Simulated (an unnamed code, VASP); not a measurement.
# Two plane-wave programs on SiGe

```
Si Ge
1.0
     4.00227    0.00000    0.00000
     0.00000    4.00768    0.00000
     0.00000    0.00000    5.64545
Si Ge
2 2
Direct
  0.75000 0.00000 0.87999
  0.25000 0.00000 0.12001
  0.25000 0.50000 0.36938
  0.75000 0.50000 0.63062
```

Alike in both runs: task single point; functional r2SCAN; k mesh 6 × 6 × 4; no spin polarisation.

|  | VASP | unnamed code |
| --- | --- | --- |
| version | VASP 6.6.1 | unnamed code |
| potentials or method | VASP PAW PBE potentials, release 64 (Si, Ge_d) | plane waves, PAW |
| plane-wave cutoff (eV) | 520 | 500 |
| occupations | gaussian, width 0.01 eV | fixed |
| valence electrons in the cell | 36 | 36 |

```csv
,VASP,unnamed code,unnamed code less VASP
gap on the k mesh at the Fermi level (eV),0.45,0.46,+0.008
pressure (GPa),-4.4,-4.3,+0.04
rms of the force components (eV/Å),0.012,0.005,-0.0066
```

VASP's potentials were made for PBE, not for r2SCAN. Atom by atom the forces differ by 0.008 eV/Å (rms over components).

Time and hardware:

- unnamed code: 2.1 s of wall time on 2 threads of an AMD EPYC 9R45 (Zen 5), started by `dft run input.yaml --threads 2 --pin off --max-ram 2764MiB --backend cpu --events-out ev --progress --plain --runs-dir out`.

Each run was timed once on a shared host, so it is rough. A time includes anything else that the run computed. The unnamed code was a development build. These times show the scale of the cost.
